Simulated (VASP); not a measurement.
# BiTe (Fm-3m) in VASP: single point with LDA

Aim: the single point of BiTe with LDA.

Program: VASP 6.6.1. These are calculated values, not measurements. Logs are shortened: lines on timing, memory, paths and dates and some standing lists are left out, and cuts for length are marked.

## (1) The cell of the first run

The structure is cubic, space group Fm-3m (No. 225). Conventional cell: a = 6.507 Å, b = 6.507 Å, c = 6.507 Å, α = 90.00°, β = 90.00°, γ = 90.00°. Bi (site symmetry m-3m) has 6 Te at 3.25 Å within 4.3 Å. Te (site symmetry m-3m) has 6 Bi at 3.25 Å within 4.3 Å.

## (2) Single point, LDA

Contents of INCAR:

```
SYSTEM = BiTe
PREC = Accurate
ENCUT = 500
EDIFF = 1E-6
ISMEAR = -1
SIGMA = 0.05
LREAL = .False.
LASPH = .True.
NELM = 120
ALGO = Normal
ISIF = 2
LWAVE = .False.
LCHARG = .False.
NBANDS = 18
GGA_COMPAT = .False.
```

Contents of KPOINTS:

```
Automatic mesh
0
Gamma
  10 10 10
  0 0 0
```

Contents of POSCAR:

```
BiTe
1.0
    0.0000000000      3.2533160000      3.2533160000
    3.2533160000      0.0000000000      3.2533160000
    3.2533160000      3.2533160000      0.0000000000
Bi Te
1 1
Direct
    0.0000000000      0.0000000000      0.0000000000
    0.5000000000      0.5000000000      0.5000000000
```

Potentials or basis: VASP PAW LDA potentials, release 64 (Bi_d, Te).

Launch:

```bash
cat potpaw_LDA.64/Bi_d/POTCAR potpaw_LDA.64/Te/POTCAR > POTCAR
mpirun -np 1 vasp_std > vasp.out
```

OUTCAR:

```text
SYSTEM = BiTe
   PREC = Accurate
   ENCUT = 500
   EDIFF = 1E-6
   ISMEAR = -1
   LREAL = .False.
   LASPH = .True.
   NELM = 120
   ISIF = 2

 ion  position               nearest neighbor table
   1  0.000  0.000  0.000-   2 3.25   2 3.25   2 3.25   2 3.25   2 3.25   2 3.25
   2  0.500  0.500  0.500-   1 3.25   1 3.25   1 3.25   1 3.25   1 3.25   1 3.25

  LATTYP: Found a face centered cubic cell.
 ALAT       =     6.5066320000

  Lattice vectors:

 A1 = (   0.0000000000,   3.2533160000,   3.2533160000)
 A2 = (   3.2533160000,   0.0000000000,   3.2533160000)
 A3 = (   3.2533160000,   3.2533160000,   0.0000000000)

Analysis of symmetry for initial positions (statically):
=====================================================================
 Subroutine PRICEL returns:
 Original cell was already a primitive cell.

 Routine SETGRP: Setting up the symmetry group for a
 face centered cubic supercell.

 Subroutine GETGRP returns: Found 48 space group operations
 (whereof 48 operations were pure point group operations)
 out of a pool of 48 trial point group operations.

The static configuration has the point symmetry O_h .

Analysis of symmetry for dynamics (positions and initial velocities):
=====================================================================
 Subroutine PRICEL returns:
 Original cell was already a primitive cell.

 Routine SETGRP: Setting up the symmetry group for a
 face centered cubic supercell.

 Subroutine GETGRP returns: Found 48 space group operations
 (whereof 48 operations were pure point group operations)
 out of a pool of 48 trial point group operations.

The dynamic configuration has the point symmetry O_h .

 Subroutine INISYM returns: Found 48 space group operations
 (whereof 48 operations are pure point group operations),
 and found     1 'primitive' translations

----------------------------------------------------------------------------------------

                                     Primitive cell

  volume of cell :      68.8666

  direct lattice vectors                    reciprocal lattice vectors
     0.000000000  3.253316000  3.253316000    -0.153689343  0.153689343  0.153689343
     3.253316000  0.000000000  3.253316000     0.153689343 -0.153689343  0.153689343
     3.253316000  3.253316000  0.000000000     0.153689343  0.153689343 -0.153689343

  length of vectors
     4.600883610  4.600883610  4.600883610     0.266197751  0.266197751  0.266197751

  position of ions in fractional coordinates (direct lattice)
     0.000000000  0.000000000  0.000000000
     0.500000000  0.500000000  0.500000000

  ion indices of the primitive-cell ions
   primitive index   ion index
                 1           1
                 2           2

----------------------------------------------------------------------------------------

 KPOINTS: Automatic mesh

Automatic generation of k-mesh.
 Grid dimensions read from file:
 generate k-points for:   10   10   10

 Generating k-lattice:

  Cartesian coordinates                     Fractional coordinates (reciprocal lattice)
    -0.015368934  0.015368934  0.015368934     0.100000000  0.000000000  0.000000000
     0.015368934 -0.015368934  0.015368934     0.000000000  0.100000000  0.000000000
     0.015368934  0.015368934 -0.015368934     0.000000000  0.000000000  0.100000000

  Length of vectors
     0.026619775  0.026619775  0.026619775

  Shift w.r.t. Gamma in fractional coordinates (k-lattice)
     0.000000000  0.000000000  0.000000000

 Subroutine IBZKPT returns following result:
 ===========================================

 Found     47 irreducible k-points:

 Following reciprocal coordinates:
            Coordinates               Weight
  0.000000  0.000000  0.000000      1.000000
  0.100000  0.000000  0.000000      8.000000
  0.200000  0.000000  0.000000      8.000000
  0.300000  0.000000  0.000000      8.000000
  0.400000  0.000000  0.000000      8.000000
  0.500000  0.000000  0.000000      4.000000
[... 16 lines left out ...]
  0.300000  0.300000  0.000000      6.000000
  0.400000  0.300000  0.000000     24.000000
 [... further k-points ...]
   k-points           NKPTS =     47   k-points in BZ     NKDIM =     47   number of bands    NBANDS=     18
   number of dos      NEDOS =    301   number of ions     NIONS =      2
   total plane-waves  NPLWV =  46656
   dimension x,y,z NGX =    36 NGY =   36 NGZ =   36
   dimension x,y,z NGXF=    72 NGYF=   72 NGZF=   72
   ions per type =               1   1
   NGX,Y,Z   is equivalent  to a cutoff of  13.01, 13.01, 13.01 a.u.
   NGXF,Y,Z  is equivalent  to a cutoff of  26.02, 26.02, 26.02 a.u.
 SYSTEM =  BiTe
   PREC   = accura    normal or accurate (medium, high low for compatibility)
   ISTART =      0    job   : 0-new  1-cont  2-samecut
   ICHARG =      2    charge: 1-file 2-atom 10-const
   ISPIN  =      1    spin polarized calculation?
   LNONCOLLINEAR =      F non collinear calculations
   LSORBIT =      F    spin-orbit coupling
   LASPH  =      T    aspherical Exc in radial PAW
   ENCUT  =  500.0 eV  36.75 Ry    6.06 a.u.   8.39  8.39  8.39*2*pi/ulx,y,z
   NELM   =    120;   NELMIN=  2; NELMDL= -5     # of ELM steps
   EDIFF  = 0.1E-05   stopping-criterion for ELM
   LREAL  =      F    real-space projection
   EDIFFG = 0.1E-04   stopping-criterion for IOM
   NSW    =      0    number of steps for IOM
   IBRION =     -1    ionic relax: 0-MD 1-quasi-New 2-CG
   NFREE  =      0    steps in history (QN), initial steepest desc. (CG)
   ISIF   =      2    stress and relaxation
   ISYM   =      2    0-nonsym 1-usesym 2-fastsym
   POTIM  = 0.5000    time-step for ionic-motion
   TEBEG  =    0.0;   TEEND  =   0.0 temperature during run
   PSTRESS=    0.0 pullay stress
   NELECT =      21.0000    total number of electrons
   NUPDOWN=      -1.0000    fix difference up-down
   EMIN   =  10.00;   EMAX   =-10.00  energy-range for DOS
   EFERMI =   0.00;   METHOD = LEGACY
   ISMEAR =    -1;   SIGMA  =   0.05  broadening in eV -4-tet -1-fermi 0-gaus
   EFERMI_NEDOS =   21; number of points for ismear=-14 and -15
   IALGO  =     38    algorithm
   IMIX   =      4    mixing-type and parameters
     AMIX     =   0.40;   BMIX     =  1.00
     AMIX_MAG =   1.60;   BMIX_MAG =  1.00
  volume/ion in A,a.u.               =      34.43       232.37
  Fermi-wavevector in a.u.,A,eV,Ry     =   1.101907  2.082303 16.520186  1.214199
  Thomas-Fermi vector in A             =   2.238342
   LORBIT       =      0    0 simple, 1 ext, 2 COOP (PROOUT), +10 PAW based schemes
   GGA     = CA    functional components
   LHFCALC =     F    Hartree Fock is set to
   AEXX    =    0.0000 exact exchange contribution
   IVDW    =     0    specifies the selected vdW correction
   LEPSILON=     F    determine dielectric tensor
   LRPA    =     F    only Hartree local field effects (RPA)
 non-spin polarized calculation
  energy-cutoff  :      500.00
  volume of cell :       68.87
 maximum number of plane-waves:      1807
 NGX is ok and might be reduce to    36

 number of electron      20.9999996 magnetization

 Free energy of the ion-electron system (eV)
  ---------------------------------------------------
  ext. energy  EPLUGINS =         0.00000000
  ---------------------------------------------------
  free energy    TOTEN  =        -8.47127861 eV

  energy without entropy =       -8.45910293  energy(sigma->0) =       -8.46519077

 E-fermi :   6.2060     XC(G=0):  -9.6025

 val. band max:        6.1965210287   @ k =   0.2000   0.2000   0.0000
 cond. band min:       6.2325273700   @ k =   0.5000   0.1000   0.0000
 fundamental gap:      0.0360063413
 Fermi energy:         6.2060033491

 k-point     1 :       0.0000    0.0000    0.0000
  band No.  band energies     occupation
      1     -16.8383      2.00000
      2     -16.8383      2.00000
      3     -16.8321      2.00000
      4     -16.8321      2.00000
      5     -16.8321      2.00000
      6      -7.1855      2.00000
[... 10 lines left out ...]
     17      12.2070      0.00000
     18      12.7686      0.00000

 k-point     2 :       0.1000    0.0000    0.0000
  band No.  band energies     occupation
      1     -16.8386      2.00000
      2     -16.8386      2.00000
      3     -16.8319      2.00000
      4     -16.8316      2.00000
      5     -16.8316      2.00000
      6      -7.0984      2.00000
[... 10 lines left out ...]
     17      12.8064      0.00000
     18      13.3976      0.00000

 k-point     3 :       0.2000    0.0000    0.0000
  band No.  band energies     occupation
      1     -16.8395      2.00000
      2     -16.8395      2.00000
      3     -16.8315      2.00000
      4     -16.8301      2.00000
      5     -16.8301      2.00000
      6      -6.8393      2.00000
[... 10 lines left out ...]
     17      14.1264      0.00000
     18      14.5998      0.00000

 k-point     4 :       0.3000    0.0000    0.0000
  band No.  band energies     occupation
      1     -16.8407      2.00000
      2     -16.8407      2.00000
      3     -16.8309      2.00000
      4     -16.8281      2.00000
      5     -16.8281      2.00000
      6      -6.4168      2.00000
[... 375 lines left out ...]
      4     -16.8286      2.00000
      5     -16.8273      2.00000
      6      -6.2903      2.00000
[... 10 lines left out ...]
     17      14.1737      0.00000
     18      15.4592      0.00000

 k-point    23 :       0.3000    0.3000    0.0000
  band No.  band energies     occupation
      1     -16.8464      2.00000
      2     -16.8355      2.00000
      3     -16.8342      2.00000
      4     -16.8257      2.00000
      5     -16.8257      2.00000
      6      -6.2399      2.00000
[... 10 lines left out ...]
     17      14.2730      0.00000
     18      14.2730      0.00000

 k-point    24 :       0.4000    0.3000    0.0000
  band No.  band energies     occupation
      1     -16.8478      2.00000
      2     -16.8355      2.00000
      3     -16.8341      2.00000
      4     -16.8246      2.00000
      5     -16.8244      2.00000
      6      -5.9132      2.00000
[... 10 lines left out ...]
     17      15.1373      0.00000
     18      15.2208      0.00000

 [... further k-points ...]

------------------------ aborting loop because EDIFF is reached ----------------------------------------

  FORCE on cell =-STRESS in cart. coord.  units (eV):
  Direction    XX          YY          ZZ          XY          YZ          ZX
  --------------------------------------------------------------------------------------
  -------------------------------------------------------------------------------------
  Total       -1.4918803     -1.4918803     -1.4918803     -0.0000000      0.0000000      0.0000000
  in kB      -34.7084974    -34.7084974    -34.7084974     -0.0000000      0.0000000      0.0000000
  external PRESSURE =     -34.7084974 kB  Pullay stress =       0.0000000 kB

 VOLUME and BASIS-vectors are now :
 -----------------------------------------------------------------------------
  energy-cutoff  :      500.00
  volume of cell :       68.87
      direct lattice vectors                 reciprocal lattice vectors
     0.000000000  3.253316000  3.253316000    -0.153689343  0.153689343  0.153689343
     3.253316000  0.000000000  3.253316000     0.153689343 -0.153689343  0.153689343
     3.253316000  3.253316000  0.000000000     0.153689343  0.153689343 -0.153689343

 POSITION                                       TOTAL-FORCE (eV/Angst)
 -----------------------------------------------------------------------------------
      0.00000      0.00000      0.00000         0.000000      0.000000      0.000000
      3.25332      3.25332      3.25332        -0.000000      0.000000     -0.000000
 -----------------------------------------------------------------------------------
    total drift:                               -0.000000      0.000000      0.000000

  FREE ENERGIE OF THE ION-ELECTRON SYSTEM (eV)
  ---------------------------------------------------
  free  energy   TOTEN  =        -8.4712786068 eV

  energy  without entropy=       -8.4591029290  energy(sigma->0) =       -8.46519077
```

Wall time 34 s (1 thread of Intel Xeon 8481C, shared host); peak memory 0.2 GiB.

Results:

```yaml
Free_energy: -8.4713 eV
Pressure: -3.5 GPa
Band_gap_on_the_k_mesh: zero (an odd number of electrons rules out a gap without spin polarisation)
```

Caveat: the cell stands under tension; spin-orbit coupling is left out, which moves the levels of the heavy elements; an odd number of electrons without spin polarisation forces a metal; a magnetic or distorted state may lie lower.

The gap in the log of VASP goes by the Fermi energy; the results here count the filled bands.